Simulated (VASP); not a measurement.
# Cs (P6/mmm) in VASP: single point with PBEsol

Aim: the single point of Cs with PBEsol.

Everything below comes from runs of VASP 6.6.1. Logs are shortened: lines on timing, memory, paths and dates and some standing lists are left out, and cuts for length are marked.

### 1 The cell of the first run

Symmetry: P6/mmm, No. 191, hexagonal system. The conventional cell has a = 7.368 Å, b = 7.368 Å, c = 4.409 Å, α = 90.00°, β = 90.00°, γ = 120.00°. Within 5.8 Å of Cs (site symmetry 6/mmm) lie 14 Cs at 4.41 to 4.79 Å. Cs (site symmetry -6m2) has 11 Cs at 4.25 to 4.79 Å within 5.6 Å.

This isn't the form of Cs at room conditions, which is bcc.

### 2 Single point, PBEsol

INCAR

```
PREC     = Accurate       # precision mode
ENCUT    = 520            # plane-wave cutoff, eV
EDIFF    = 1E-6           # SCF threshold, eV
ISMEAR   = -1             # smearing method
SIGMA    = 0.08           # smearing width, eV
LREAL    = F              # projectors in reciprocal space
LASPH    = T              # aspherical terms in the spheres
NELM     = 60             # most SCF steps
ALGO     = Normal         # electronic algorithm
ISIF     = 2              # what is computed and relaxed
LWAVE    = F              # write WAVECAR
LCHARG   = F              # write CHGCAR
GGA      = PS             # functional
NBANDS   = 20             # bands
```

KPOINTS

```
Automatic mesh
0
Gamma
  5 5 7
```

POSCAR

```
Cs
1.0
    7.3677998641      0.0000000000      0.0000000000
   -3.6838999320      6.3807018523      0.0000000000
    0.0000000000      0.0000000000      4.4086680816
Cs
3
Direct
    0.0000000000      0.0000000000      0.0000000000
    0.3333333333      0.6666666667      0.5000000000
    0.6666666667      0.3333333333      0.5000000000
```

Potentials or basis: VASP PAW PBE potentials, release 64 (Cs_sv).

Launch:

```console
> cat potpaw_PBE.64/Cs_sv/POTCAR > POTCAR
> mpirun -np 1 vasp_std > vasp.out
```

OUTCAR:

```text
PREC = Accurate
   ENCUT = 520
   EDIFF = 1E-6
   ISMEAR = -1
   LREAL = F
   LASPH = T
   NELM = 60
   ISIF = 2
   GGA = PS

 ion  position               nearest neighbor table
   1  0.000  0.000  0.000-
   2  0.333  0.667  0.500-
   3  0.667  0.333  0.500-

  LATTYP: Found a hexagonal cell.
 ALAT       =     7.3677998641
 C/A-ratio  =     0.5983696847

  Lattice vectors:

 A1 = (   7.3677998641,   0.0000000000,   0.0000000000)
 A2 = (  -3.6838999320,   6.3807018523,   0.0000000000)
 A3 = (   0.0000000000,   0.0000000000,   4.4086680816)

Analysis of symmetry for initial positions (statically):
=====================================================================
 Subroutine PRICEL returns:
 Original cell was already a primitive cell.

 Routine SETGRP: Setting up the symmetry group for a
 hexagonal supercell.

 Subroutine GETGRP returns: Found 24 space group operations
 (whereof 24 operations were pure point group operations)
 out of a pool of 24 trial point group operations.

The static configuration has the point symmetry D_6h.

Analysis of symmetry for dynamics (positions and initial velocities):
=====================================================================
 Subroutine PRICEL returns:
 Original cell was already a primitive cell.

 Routine SETGRP: Setting up the symmetry group for a
 hexagonal supercell.

 Subroutine GETGRP returns: Found 24 space group operations
 (whereof 24 operations were pure point group operations)
 out of a pool of 24 trial point group operations.

The dynamic configuration has the point symmetry D_6h.

 Subroutine INISYM returns: Found 24 space group operations
 (whereof 24 operations are pure point group operations),
 and found     1 'primitive' translations

----------------------------------------------------------------------------------------

                                     Primitive cell

  volume of cell :     207.2591

  direct lattice vectors                    reciprocal lattice vectors
     7.367799864  0.000000000  0.000000000     0.135725728  0.078361286  0.000000000
    -3.683899932  6.380701852  0.000000000     0.000000000  0.156722571  0.000000000
     0.000000000  0.000000000  4.408668082     0.000000000  0.000000000  0.226825876

  length of vectors
     7.367799864  7.367799864  4.408668082     0.156722571  0.156722571  0.226825876

  position of ions in fractional coordinates (direct lattice)
[... 72 lines left out ...]
   LSORBIT =      F    spin-orbit coupling
   LASPH  =      T    aspherical Exc in radial PAW
   ENCUT  =  520.0 eV  38.22 Ry    6.18 a.u.  13.70 13.70  8.20*2*pi/ulx,y,z
   NELM   =     60;   NELMIN=  2; NELMDL= -5     # of ELM steps
   EDIFF  = 0.1E-05   stopping-criterion for ELM
   LREAL  =      F    real-space projection
   EDIFFG = 0.1E-04   stopping-criterion for IOM
   NSW    =      0    number of steps for IOM
   IBRION =     -1    ionic relax: 0-MD 1-quasi-New 2-CG
   NFREE  =      0    steps in history (QN), initial steepest desc. (CG)
   ISIF   =      2    stress and relaxation
   ISYM   =      2    0-nonsym 1-usesym 2-fastsym
   POTIM  = 0.5000    time-step for ionic-motion
   TEBEG  =    0.0;   TEEND  =   0.0 temperature during run
   PSTRESS=    0.0 pullay stress
   NELECT =      27.0000    total number of electrons
   NUPDOWN=      -1.0000    fix difference up-down
   EMIN   =  10.00;   EMAX   =-10.00  energy-range for DOS
   EFERMI =   0.00;   METHOD = LEGACY
   ISMEAR =    -1;   SIGMA  =   0.08  broadening in eV -4-tet -1-fermi 0-gaus
   EFERMI_NEDOS =   21; number of points for ismear=-14 and -15
   IALGO  =     38    algorithm
   IMIX   =      4    mixing-type and parameters
     AMIX     =   0.40;   BMIX     =  1.00
     AMIX_MAG =   1.60;   BMIX_MAG =  1.00
  volume/ion in A,a.u.               =      69.09       466.22
  Fermi-wavevector in a.u.,A,eV,Ry     =   0.829898  1.568280  9.370756  0.688731
  Thomas-Fermi vector in A             =   1.942524
   LORBIT       =      0    0 simple, 1 ext, 2 COOP (PROOUT), +10 PAW based schemes
   GGA     = PS    functional components
   LHFCALC =     F    Hartree Fock is set to
   AEXX    =    0.0000 exact exchange contribution
   IVDW    =     0    specifies the selected vdW correction
   LEPSILON=     F    determine dielectric tensor
   LRPA    =     F    only Hartree local field effects (RPA)
 non-spin polarized calculation
  energy-cutoff  :      520.00
  volume of cell :      207.26
 maximum number of plane-waves:      5602
 NGX is ok and might be reduce to    56

 number of electron      26.9999999 magnetization

 Free energy of the ion-electron system (eV)
  ---------------------------------------------------
  ext. energy  EPLUGINS =         0.00000000
  ---------------------------------------------------
  free energy    TOTEN  =        -2.34001064 eV

  energy without entropy =       -2.25422660  energy(sigma->0) =       -2.29711862

 E-fermi :   1.9484     XC(G=0):  -7.0028

 val. band max:        1.9168553960   @ k =   0.4000   0.2000   0.2857
 cond. band min:       1.9894384872   @ k =   0.4000   0.0000   0.1429
 fundamental gap:      0.0725830912
 Fermi energy:         1.9484397772

 k-point     1 :       0.0000    0.0000    0.0000
  band No.  band energies     occupation
      1     -21.7876      2.00000
      2     -21.7084      2.00000
      3     -21.6015      2.00000
      4      -8.8404      2.00000
      5      -8.8404      2.00000
      6      -8.6117      2.00000
[... 449 lines left out ...]
     19       3.6196      0.00000
     20       4.0401      0.00000

------------------------ aborting loop because EDIFF is reached ----------------------------------------

  FORCE on cell =-STRESS in cart. coord.  units (eV):
  Direction    XX          YY          ZZ          XY          YZ          ZX
  --------------------------------------------------------------------------------------
  -------------------------------------------------------------------------------------
  Total        2.3040844      2.3040844      2.3034558      0.0000000     -0.0000000      0.0000000
  in kB       17.8112865     17.8112865     17.8064274      0.0000000     -0.0000000      0.0000000
  external PRESSURE =      17.8096668 kB  Pullay stress =       0.0000000 kB

 VOLUME and BASIS-vectors are now :
 -----------------------------------------------------------------------------
  energy-cutoff  :      520.00
  volume of cell :      207.26
      direct lattice vectors                 reciprocal lattice vectors
     7.367799864  0.000000000  0.000000000     0.135725728  0.078361286  0.000000000
    -3.683899932  6.380701852  0.000000000     0.000000000  0.156722571  0.000000000
     0.000000000  0.000000000  4.408668082     0.000000000  0.000000000  0.226825876

 POSITION                                       TOTAL-FORCE (eV/Angst)
 -----------------------------------------------------------------------------------
      0.00000      0.00000      0.00000        -0.000000      0.000000      0.000000
     -0.00000      4.25380      2.20433         0.000000      0.000000      0.000000
      3.68390      2.12690      2.20433        -0.000000      0.000000     -0.000000
 -----------------------------------------------------------------------------------
    total drift:                                0.000000     -0.000000      0.000000

  FREE ENERGIE OF THE ION-ELECTRON SYSTEM (eV)
  ---------------------------------------------------
  free  energy   TOTEN  =        -2.3400106441 eV

  energy  without entropy=       -2.2542265982  energy(sigma->0) =       -2.29711862
```

OSZICAR:

```text
N       E                     dE             d eps       ncg     rms          rms(c)
DAV:   1     0.190839921906E+03    0.19084E+03   -0.99159E+03   800   0.104E+03
DAV:   2     0.178927088157E+02   -0.17295E+03   -0.16966E+03  1052   0.185E+02
DAV:   3    -0.206859688143E+01   -0.19961E+02   -0.19870E+02   952   0.680E+01
DAV:   4    -0.236402135118E+01   -0.29542E+00   -0.29379E+00  1016   0.103E+01
DAV:   5    -0.236700699683E+01   -0.29856E-02   -0.29796E-02  1048   0.853E-01    0.529E-01
DAV:   6    -0.234681477418E+01    0.20192E-01   -0.21409E-02   940   0.643E-01    0.283E-01
DAV:   7    -0.233982249012E+01    0.69923E-02   -0.24740E-02   888   0.690E-01    0.113E-01
DAV:   8    -0.234000548957E+01   -0.18300E-03   -0.71042E-04  1120   0.152E-01    0.130E-02
DAV:   9    -0.234001209234E+01   -0.66028E-05   -0.25122E-05  1060   0.266E-02    0.799E-03
DAV:  10    -0.234001045520E+01    0.16371E-05   -0.42660E-06  1040   0.115E-02    0.152E-03
DAV:  11    -0.234001064409E+01   -0.18890E-06   -0.86391E-08   616   0.170E-03
   1 F= -.23400106E+01 E0= -.22971186E+01  d E =-.857840E-01
```

It took 42 s on 1 thread of Intel Xeon 8481C, shared host; peak memory 0.34 GiB.

Results:

| Quantity | Value |
| --- | --- |
| Free energy | -2.3400 eV |
| Pressure | 1.8 GPa |
| Band gap on the k mesh | zero (an odd number of electrons rules out a gap without spin polarisation) |

Levels at points of the mesh, in eV from the Fermi level:
| k point | band 9 | band 10 | band 11 | band 12 | band 13 | band 14 | band 15 | band 16 | band 17 | band 18 |
| --- | --- | --- | --- | --- | --- | --- | --- | --- | --- | --- |
| (0.00, 0.00, 0.00) | -10.20 | -10.18 | -10.18 | -10.13 | -2.12 | 0.39 | 1.22 | 1.22 | 1.22 | 1.22 |

Caveat: the PAW data sets were made with another functional, which shifts forces and pressure a little; spin-orbit coupling is left out, which moves the levels of the heavy elements.

The gap in the log of VASP goes by the Fermi energy; the results here count the filled bands.